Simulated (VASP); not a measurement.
# Hg (C2/m) in VASP: further runs

Aim: see how the results for Hg move with the level of theory and the settings. Levels: PBEsol, PBE. Tasks: single point.

Everything below comes from runs of VASP 6.6.1. Logs are shortened: lines on timing, memory, paths and dates and some standing lists are left out, and cuts for length are marked.

## 1. The cell of the first run

The structure is monoclinic, space group C2/m (No. 12). Conventional cell: a = 6.482 Å, b = 3.734 Å, c = 8.940 Å, α = 90.00°, β = 101.81°, γ = 90.00°. Within 4.4 Å of Hg (site symmetry m) lie 12 Hg at 3.33 to 4.17 Å. Hg (site symmetry 2/m) has 12 Hg at 3.33 to 3.74 Å within 4.4 Å.

## 2. Single point, PBEsol (strained)

Input file INCAR:

```
SYSTEM = Hg
ALGO = Normal ; EDIFF = 1E-6
ENCUT = 520 ; GGA = PS
ISIF = 2 ; ISMEAR = 0
LASPH = .True. ; LCHARG = .False.
LREAL = .False. ; LWAVE = .False.
NBANDS = 25 ; NELM = 80
PREC = Accurate ; SIGMA = 0.05
```

Input file KPOINTS:

```
k-points
0
Gamma
  12 12 4
  0 0 0
```

Input file POSCAR:

```
Hg
1.0
    3.2404862762     -1.8670613674      0.0624347092
    3.2404862762      1.8670613674      0.0624347092
   -1.9979914906      0.0000000000      8.7140804016
Hg
3
Direct
    0.7680014655      0.7680014655      0.3000784852
    0.2319985345      0.2319985345      0.6999215148
    0.0000000000      0.0000000000      0.0000000000
```

Potentials or basis: VASP PAW PBE potentials, release 64 (Hg).

Command:

```
> cat potpaw_PBE.64/Hg/POTCAR > POTCAR
> mpirun -np 1 vasp_std > vasp.out
```

OUTCAR:

```text
SYSTEM = Hg
   EDIFF = 1E-6
   ENCUT = 520
   GGA = PS
   ISIF = 2
   ISMEAR = 0
   LASPH = .True.
   LREAL = .False.
   NELM = 80
   PREC = Accurate

 ion  position               nearest neighbor table
   1  0.768  0.768  0.300-   3 3.33   3 3.43   3 3.43
   2  0.232  0.232  0.700-   3 3.33   3 3.43   3 3.43
   3  0.000  0.000  0.000-   1 3.33   2 3.33   1 3.43   1 3.43   2 3.43   2 3.43

  LATTYP: Found a base centered monoclinic cell.
 ALAT       =     6.4821753753
 B/A-ratio  =     0.5760601216
 C/A-ratio  =     1.3791974130
 COS(beta)  =    -0.2046662395

  Lattice vectors:

 A1 = (   3.2404862762,  -1.8670613674,   0.0624347092)
 A2 = (   3.2404862762,   1.8670613674,   0.0624347092)
 A3 = (  -1.9979914906,   0.0000000000,   8.7140804016)

Analysis of symmetry for initial positions (statically):
=====================================================================
 Subroutine PRICEL returns:
 Original cell was already a primitive cell.

 Routine SETGRP: Setting up the symmetry group for a
 base centered monoclinic supercell.

 Subroutine GETGRP returns: Found  4 space group operations
 (whereof  4 operations were pure point group operations)
 out of a pool of  4 trial point group operations.

The static configuration has the point symmetry C_2h.

Analysis of symmetry for dynamics (positions and initial velocities):
=====================================================================
 Subroutine PRICEL returns:
 Original cell was already a primitive cell.

 Routine SETGRP: Setting up the symmetry group for a
 base centered monoclinic supercell.

 Subroutine GETGRP returns: Found  4 space group operations
 (whereof  4 operations were pure point group operations)
 out of a pool of  4 trial point group operations.

The dynamic configuration has the point symmetry C_2h.

 Subroutine INISYM returns: Found  4 space group operations
 (whereof  4 operations are pure point group operations),
 and found     1 'primitive' translations

----------------------------------------------------------------------------------------

                                     Primitive cell

[... 84 lines left out ...]
   ISTART =      0    job   : 0-new  1-cont  2-samecut
   ICHARG =      2    charge: 1-file 2-atom 10-const
   ISPIN  =      1    spin polarized calculation?
   LNONCOLLINEAR =      F non collinear calculations
   LSORBIT =      F    spin-orbit coupling
   LASPH  =      T    aspherical Exc in radial PAW
   ENCUT  =  520.0 eV  38.22 Ry    6.18 a.u.   6.95  6.95 16.62*2*pi/ulx,y,z
   NELM   =     80;   NELMIN=  2; NELMDL= -5     # of ELM steps
   EDIFF  = 0.1E-05   stopping-criterion for ELM
   LREAL  =      F    real-space projection
   EDIFFG = 0.1E-04   stopping-criterion for IOM
   NSW    =      0    number of steps for IOM
   IBRION =     -1    ionic relax: 0-MD 1-quasi-New 2-CG
   NFREE  =      0    steps in history (QN), initial steepest desc. (CG)
   ISIF   =      2    stress and relaxation
   ISYM   =      2    0-nonsym 1-usesym 2-fastsym
   POTIM  = 0.5000    time-step for ionic-motion
   TEBEG  =    0.0;   TEEND  =   0.0 temperature during run
   PSTRESS=    0.0 pullay stress
   NELECT =      36.0000    total number of electrons
   NUPDOWN=      -1.0000    fix difference up-down
   EMIN   =  10.00;   EMAX   =-10.00  energy-range for DOS
   EFERMI =   0.00;   METHOD = LEGACY
   ISMEAR =     0;   SIGMA  =   0.05  broadening in eV -4-tet -1-fermi 0-gaus
   EFERMI_NEDOS =   21; number of points for ismear=-14 and -15
   IALGO  =     38    algorithm
   IMIX   =      4    mixing-type and parameters
     AMIX     =   0.40;   BMIX     =  1.00
     AMIX_MAG =   1.60;   BMIX_MAG =  1.00
  volume/ion in A,a.u.               =      35.30       238.24
  Fermi-wavevector in a.u.,A,eV,Ry     =   1.142521  2.159051 17.760416  1.305354
  Thomas-Fermi vector in A             =   2.279218
   LORBIT       =      0    0 simple, 1 ext, 2 COOP (PROOUT), +10 PAW based schemes
   GGA     = PS    functional components
   LHFCALC =     F    Hartree Fock is set to
   AEXX    =    0.0000 exact exchange contribution
   IVDW    =     0    specifies the selected vdW correction
   LEPSILON=     F    determine dielectric tensor
   LRPA    =     F    only Hartree local field effects (RPA)
 non-spin polarized calculation
 Gauss-broadening in eV      SIGMA  =   0.05
  energy-cutoff  :      520.00
  volume of cell :      105.91
 maximum number of plane-waves:      2869
   NGX = 13   NGY = 13   NGZ = 33

 number of electron      36.0000008 magnetization

 Free energy of the ion-electron system (eV)
  ---------------------------------------------------
  ext. energy  EPLUGINS =         0.00000000
  ---------------------------------------------------
  free energy    TOTEN  =        -1.15643845 eV

  energy without entropy =       -1.15643845  energy(sigma->0) =       -1.15643845

 E-fermi :  -0.5364     XC(G=0):  -8.9031

 val. band max:       -0.7468829730   @ k =  -0.2500   0.1667   0.5000
 cond. band min:      -0.0833640061   @ k =   0.5000  -0.0000   0.5000
 fundamental gap:      0.6635189668
 Fermi energy:        -0.5364260069

 k-point     1 :       0.0000    0.0000    0.0000
  band No.  band energies     occupation
      1      -6.5968      2.00000
      2      -6.4253      2.00000
      3      -6.2078      2.00000
      4      -6.1791      2.00000
      5      -6.1608      2.00000
      6      -6.0973      2.00000
[... 661 lines left out ...]
     24       6.1228      0.00000
     25       7.0456      0.00000

 [... further k-points ...]

------------------------ aborting loop because EDIFF is reached ----------------------------------------

  FORCE on cell =-STRESS in cart. coord.  units (eV):
  Direction    XX          YY          ZZ          XY          YZ          ZX
  --------------------------------------------------------------------------------------
  -------------------------------------------------------------------------------------
  Total       -1.5357014     -1.6088797     -1.3948796      0.0000000      0.0000000     -0.0917974
  in kB      -23.2317909    -24.3388180    -21.1014673      0.0000000      0.0000000     -1.3886926
  external PRESSURE =     -22.8906921 kB  Pullay stress =       0.0000000 kB

 VOLUME and BASIS-vectors are now :
 -----------------------------------------------------------------------------
  energy-cutoff  :      520.00
  volume of cell :      105.91
      direct lattice vectors                 reciprocal lattice vectors
     3.240486276 -1.867061367  0.062434709     0.153619199 -0.267800517  0.035222288
     3.240486276  1.867061367  0.062434709     0.153619199  0.267800517  0.035222288
    -1.997991491  0.000000000  8.714080402    -0.002201304  0.000000000  0.114252080

 POSITION                                       TOTAL-FORCE (eV/Angst)
 -----------------------------------------------------------------------------------
      4.37784      0.00000      2.71081        -0.016242      0.000000      0.012585
      0.10514      0.00000      6.12814         0.016242      0.000000     -0.012585
      0.00000      0.00000      0.00000         0.000000      0.000000      0.000000
 -----------------------------------------------------------------------------------
    total drift:                                0.000000      0.000000     -0.000000

  FREE ENERGIE OF THE ION-ELECTRON SYSTEM (eV)
  ---------------------------------------------------
  free  energy   TOTEN  =        -1.1564384498 eV

  energy  without entropy=       -1.1564384498  energy(sigma->0) =       -1.15643845
```

OSZICAR:

```text
N       E                     dE             d eps       ncg     rms          rms(c)
DAV:   1     0.265772242511E+03    0.26577E+03   -0.17455E+04  8224   0.132E+03
DAV:   2     0.740030677047E+01   -0.25837E+03   -0.24209E+03  8370   0.334E+02
DAV:   3    -0.116724192869E+01   -0.85675E+01   -0.85247E+01  9552   0.649E+01
DAV:   4    -0.119723761459E+01   -0.29996E-01   -0.29969E-01  8737   0.355E+00
DAV:   5    -0.119731904879E+01   -0.81434E-04   -0.81430E-04  9331   0.180E-01    0.189E+00
DAV:   6    -0.115838849039E+01    0.38931E-01   -0.11274E-01  8913   0.293E+00    0.170E+00
DAV:   7    -0.115628863872E+01    0.20999E-02   -0.11206E-02  8680   0.729E-01    0.108E+00
DAV:   8    -0.115638602481E+01   -0.97386E-04   -0.15012E-03  8759   0.344E-01    0.486E-02
DAV:   9    -0.115640390053E+01   -0.17876E-04   -0.15371E-04  9304   0.988E-02    0.211E-02
DAV:  10    -0.115643697713E+01   -0.33077E-04   -0.34227E-05  8410   0.378E-02    0.496E-03
DAV:  11    -0.115643838395E+01   -0.14068E-05   -0.18080E-06  7164   0.923E-03    0.115E-03
DAV:  12    -0.115643844985E+01   -0.65901E-07   -0.20225E-07  4939   0.234E-03
   1 F= -.11564384E+01 E0= -.11564384E+01  d E =-.396911E-11
```

Wall time 3.9 min (1 thread of Intel Xeon Platinum 8375C at 2.90GHz (Ice Lake), shared host); peak memory 0.46 GiB.

Results:

| Item | Value |
| --- | --- |
| Free energy | -1.1564 eV |
| Pressure | -2.3 GPa |
| Largest force | 0.021 eV/Å |
| Band gap on the k mesh | 0.66 eV (least direct gap 1.14 eV) |

Forces in eV/Å, atoms in the order of the input:
```
Hg  -0.016  0.000  0.013
Hg   0.016  0.000 -0.013
Hg   0.000  0.000  0.000
```

Caveat: the cell differs from its parent crystal (strained); the PAW data sets were made with another functional, which shifts forces and pressure a little; spin-orbit coupling is left out, which moves the levels of the heavy elements. A k mesh can miss the band edges.

## 3. Single point, PBE (strained)

Input file INCAR:

```
SYSTEM = Hg
PREC = Accurate
ENCUT = 520
EDIFF = 1E-6
ISMEAR = 0
SIGMA = 0.05
LREAL = .False.
LASPH = .True.
NELM = 100
ALGO = Normal
ISIF = 2
LWAVE = .False.
LCHARG = .False.
GGA = PE
NBANDS = 25
```

Input file KPOINTS:

```
Automatic mesh
0
Gamma
  12 12 4
  0 0 0
```

Input file POSCAR:

```
Hg
1.0
    3.4557611534     -1.8956279730      0.0107699873
    3.4557611534      1.8956279730      0.0107699873
   -2.2816925637      0.0000000000      8.3417080108
Hg
3
Direct
    0.8155210491      0.8155210491      0.3660329275
    0.1844789509      0.1844789509      0.6339670725
    0.0000000000      0.0000000000      0.0000000000
```

Potentials or basis: VASP PAW PBE potentials, release 64 (Hg).

Command:

```
> cat potpaw_PBE.64/Hg/POTCAR > POTCAR
> mpirun -np 1 vasp_std > vasp.out
```

Run time: 4 min. Hardware: 1 thread of Intel Xeon Platinum 8375C at 2.90GHz (Ice Lake), shared host; peak memory 0.47 GiB.

The run converged. Its results:

* Free energy: -0.4288 eV
* Pressure: 0.0 GPa
* Largest force: 0.473 eV/Å
* Band gap on the k mesh: 0.69 eV (least direct gap 1.70 eV)

Forces in eV/Å, atoms in the order of the input:
```
Hg  -0.221  0.000 -0.418
Hg   0.221  0.000  0.418
Hg   0.000  0.000  0.000
```

Stress tensor (GPa, compression positive):
```
 0.08  0.00  0.71
 0.00 -0.48  0.00
 0.71  0.00  0.48
```

Levels at points of the mesh, in eV from the valence-band top:
| k point | band 14 | band 15 | band 16 | band 17 | band 18 | band 19 | band 20 | band 21 | band 22 | band 23 |
| --- | --- | --- | --- | --- | --- | --- | --- | --- | --- | --- |
| (0.00, 0.00, 0.00) | -5.12 | -5.08 | -4.97 | -3.51 | -2.57 | 4.32 | 4.77 | 7.90 | 8.90 | 9.25 |
| (0.50, 0.00, 0.00) | -5.00 | -4.98 | -2.55 | -1.27 | -1.06 | 0.80 | 2.30 | 2.77 | 5.46 | 6.32 |
| (0.50, 0.50, 0.00) | -5.04 | -5.02 | -2.26 | -2.01 | -1.67 | 0.69 | 2.29 | 3.30 | 5.17 | 5.79 |
| (0.00, 0.00, 0.50) | -5.13 | -5.12 | -4.92 | -4.56 | -0.63 | 1.07 | 7.63 | 8.87 | 9.09 | 9.66 |
| (0.50, 0.00, 0.50) | -5.01 | -4.91 | -2.46 | -1.59 | -0.94 | 1.01 | 2.06 | 3.59 | 4.92 | 5.17 |
| (0.50, 0.50, 0.50) | -5.07 | -5.03 | -2.43 | -2.12 | -1.22 | 0.82 | 2.21 | 2.30 | 6.17 | 6.46 |

Caveat: the cell differs from its parent crystal (strained); spin-orbit coupling is left out, which moves the levels of the heavy elements. A k mesh can miss the band edges.
